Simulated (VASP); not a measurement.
Crystal: Rb.

```
Rb
1.0
     4.99000    0.00000    0.00000
    -2.49500    4.32147    0.00000
     0.00000    0.00000    8.14867
Rb
2
Direct
  0.33333 0.66667 0.25000
  0.66667 0.33333 0.75000
```

This isn't the form of Rb at room conditions, which is bcc.

| Quantity | Value |
| --- | --- |
| Program | VASP 6.6.1 |
| Task | relaxation of cell and atoms |
| Functional | LDA |
| Potentials or basis | VASP PAW LDA potentials, release 64 (Rb_sv) |
| Cutoff | 500 eV |
| k mesh | 5 × 5 × 3 |
| Occupations | fermi-dirac, width 0.05 eV |
| Spin | no spin polarisation |

At the start: pressure -0.4 GPa; volume 87.86 Å³/atom.

Q: Where does the relaxation end?

A: Over 5 steps the energy falls by 13.6 meV/atom and the volume is 77.48 Å³/atom (-11.8 %); space group P6_3/mmc (No. 194, to 0.1 Å) before and after.

Step by step:
```tsv
step	energy change (eV)	largest force (eV/Å)	pressure (GPa)	volume (Å³)
1	0.0000	0.0000	-0.37	175.72
2	-0.0107	0.0000	-0.30	170.65
3	-0.0248	0.0000	-0.13	160.40
4	-0.0122	0.0000	0.39	141.14
5	-0.0272	0.0000	-0.01	154.96
```

Final structure:
```xyz
2
Lattice="4.7737 0.0000 0.0000 -2.3868 4.1341 0.0000 0.0000 0.0000 7.8519" Properties=species:S:1:pos:R:3 pbc="T T T"
Rb    0.0000    2.7561    1.9630
Rb    2.3868    1.3780    5.8889
```

Run time: the LDA cell relaxation behind this (2 atoms in its input) took 86 s of wall time on one MPI rank of Intel Xeon (Emerald Rapids). The command was `mpirun -np 1 vasp_std > vasp.out`. The host was shared with other jobs.
